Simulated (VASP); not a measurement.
Write the native input for VASP 6.6.1 that does the following.

```yaml
Task: single point
Functional: PBEsol
Dispersion: D4
Potentials_or_basis: VASP PAW PBE potentials, release 64 (Mg)
Cutoff: 520 eV
k_mesh: 12 × 12 × 1
Occupations: methfessel-paxton, width 0.1 eV
Spin: no spin polarisation
Dipole_correction: yes
Further_INCAR_settings: ALGO = Normal; EDIFF = 1e-06; NBANDS = 12; NELMDL = -8
```

The structure of Mg lies in POSCAR:

```
Mg
1.0
    3.2499138488      0.0000000000      0.0000000000
   -1.6249569244      2.8145079532      0.0000000000
    0.0000000000      0.0000000000     27.9650906593
Mg
4
Direct
    0.3333333333      0.6666666667      0.2503120796
    0.6666666667      0.3333333333      0.3415247857
    0.3333333333      0.6666666667      0.4321238926
    0.6666666667      0.3333333333      0.5228822232
```

One way to write it, as run:

INCAR

```
SYSTEM = Mg
  PREC = Accurate
  ENCUT = 520
  EDIFF = 1E-6
  ISMEAR = 1
  SIGMA = 0.1
  LREAL = .False.
  LASPH = .True.
  NELM = 120
  ALGO = Normal
  ISIF = 2
  LWAVE = .False.
  LCHARG = .False.
  LDIPOL = .True.
  IDIPOL = 3
  DIPOL = 0.5 0.5 0.387
  GGA = PS
  IVDW = 13
  NBANDS = 12
  GGA_COMPAT = .False.
  NELMDL = -8
```

KPOINTS

```
Automatic mesh
0
Gamma
  12 12 1
  0 0 0
```

Potentials or basis: VASP PAW PBE potentials, release 64 (Mg).

The run is started by

```console
$ cat potpaw_PBE.64/Mg/POTCAR > POTCAR
$ mpirun -np 1 vasp_std > vasp.out
```

It gave:

The largest force is 0.071 eV/Å, the band gap on the k mesh is zero (bands 4 and 5 overlap by 1.46 eV) and the dispersion energy per atom is -0.069 eV.

Caveat: the PAW data sets were made with another functional, which shifts forces and pressure a little.

It took 100 s on 1 thread of Intel(R) Xeon(R) Processor (Emerald Rapids) (shared host), peak memory 0.33 GiB.
